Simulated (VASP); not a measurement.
A run of VASP 6.6.1 is set up as follows.

The input INCAR:

```
SYSTEM = Th2Te3
ALGO     = Normal         ! electronic algorithm
EDIFF    = 1E-6           ! SCF threshold, eV
ENCUT    = 520            ! plane-wave cutoff, eV
GGA      = PS             ! functional
ISIF     = 2              ! what is computed and relaxed
ISMEAR   = 0              ! smearing method
LASPH    = .TRUE.         ! aspherical terms in the spheres
LCHARG   = .TRUE.         ! write CHGCAR
LELF     = .TRUE.         ! ELF
LREAL    = .FALSE.        ! projectors in reciprocal space
LVHAR    = .TRUE.       
LWAVE    = .FALSE.        ! write WAVECAR
NBANDS   = 29             ! bands
NELM     = 100            ! most SCF steps
PREC     = Accurate       ! precision mode
SIGMA    = 0.05           ! smearing width, eV
```

KPOINTS

```
k-points
0
G
  4 4 4
  0 0 0
```

Contents of POSCAR:

```
Th2Te3
1.0
    5.1973903752      0.0000000000      0.0000000000
   -2.5986951876      4.5010720983      0.0000000000
    0.0000000000      0.0000000000      8.0983208081
Th Te
2 3
Direct
    0.3333333333      0.6666666667      0.2467000000
    0.6666666667      0.3333333333      0.7533000000
    0.0000000000      0.0000000000      0.0000000000
    0.3333333333      0.6666666667      0.6470000000
    0.6666666667      0.3333333333      0.3530000000
```

Potentials or basis: VASP PAW PBE potentials, release 64 (Th, Te).

Run with:

```console
$ cat potpaw_PBE.64/Th/POTCAR potpaw_PBE.64/Te/POTCAR > POTCAR
$ mpirun -np 1 vasp_std > vasp.out
```

(1) What does it give for the band gap on the k mesh?

(2) Estimate the pressure.

(3) Predict the largest force.

## Answers

(1) zero (bands 21 and 22 overlap by 0.53 eV).

(2) -5.2 GPa.

(3) 0.743 eV/Å.

Caveat: the cell stands under tension; the PAW data sets were made with another functional, which shifts forces and pressure a little; spin-orbit coupling is left out, which moves the levels of the heavy elements.

Timing: the PBEsol single point behind this (5 atoms in its input) took 64 s on one MPI rank of Intel Xeon 6975P-C (Granite Rapids). The host was shared with other jobs, which can slow a run.
